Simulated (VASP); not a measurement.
Wanted: the native input for a VASP 6.6.1 run.

| Property | Result |
| --- | --- |
| Task | relaxation of cell and atoms |
| Functional | PBE |
| Potentials or basis | VASP PAW PBE potentials, release 64 (Tl_d, W_sv, F) |
| Cutoff | 600 eV |
| k mesh | 4 × 4 × 4 |
| Occupations | gaussian, width 0.1 eV |
| Spin | collinear spin |
| Starting moments | [0.0, 0.49, 0.02, 0.02, 0.02, 0.02, 0.02, 0.02] μB |
| Dipole correction | no |
| Further INCAR settings | ALGO = Normal; EDIFF = 1e-07; IBRION = 2; EDIFFG = -0.04; NSW = 90; ISIF = 3 |

The structure of TlWF6 lies in POSCAR:

```
TlWF6
1.0
    0.0000000000      4.4370000000      4.4370000000
    4.4370000000      0.0000000000      4.4370000000
    4.4370000000      4.4370000000      0.0000000000
Tl W F
1 1 6
Direct
    0.5000000000      0.5000000000      0.5000000000
    0.0000000000      0.0000000000      0.0000000000
    0.7500000000      0.2500000000      0.2500000000
    0.2500000000      0.7500000000      0.7500000000
    0.2500000000      0.7500000000      0.2500000000
    0.7500000000      0.2500000000      0.7500000000
    0.2500000000      0.2500000000      0.7500000000
    0.7500000000      0.7500000000      0.2500000000
```

These files were run (other wordings do the same):

INCAR

```
SYSTEM = TlWF6
PREC = Accurate
ENCUT = 600
EDIFF = 1E-7
ISMEAR = 0
SIGMA = 0.1
LREAL = .FALSE.
LASPH = .TRUE.
NELM = 200
ALGO = Normal
ISIF = 3
LWAVE = .FALSE.
LCHARG = .FALSE.
ISPIN = 2
MAGMOM = 0 0.49 0.02 0.02 0.02 0.02 0.02 0.02
LORBIT = 11
LMAXMIX = 4
GGA = PE
IBRION = 2
NSW = 90
EDIFFG = -0.04
GGA_COMPAT = .FALSE.
NELMIN = 4
```

KPOINTS

```
Automatic mesh
0
G
  4 4 4
  0 0 0
```

Potentials or basis: VASP PAW PBE potentials, release 64 (Tl_d, W_sv, F).

Command:

```sh
$ cat potpaw_PBE.64/Tl_d/POTCAR potpaw_PBE.64/W_sv/POTCAR potpaw_PBE.64/F/POTCAR > POTCAR
$ mpirun -np 1 vasp_std > vasp.out
```

Results of the run:

| Item | Value |
| --- | --- |
| Relaxed volume | 26.63 Å³/atom |
| Relaxed cell | a = 6.704 Å, b = 6.704 Å, c = 6.704 Å, α = 60.00°, β = 60.00°, γ = 60.00° |
| Space group after relaxing (to 0.1 Å) | Fm-3m (No. 225) |
| Energy gained by relaxing | 716.9 meV/atom |
| Ionic steps | 13 |
| Pressure after relaxing | 0.1 GPa |
| Band gap on the k mesh | zero (filled and empty bands overlap) |
| Net moment | 1.00 μB per cell |
| Site moments | Tl +0.00; W +0.80; F +0.02 μB |
| Valence electrons inside the program's atomic spheres | Tl 11.07; W 11.71; F 6.08 |

Caveat: the volume moved by over 15 % at a fixed basis, so the end points are rough; spin-orbit coupling is left out, which moves the levels of the heavy elements.

Run time: 49 min on 1 thread of Oxide Virtual Turin-like Processor, on a shared host, peak memory 0.48 GiB.
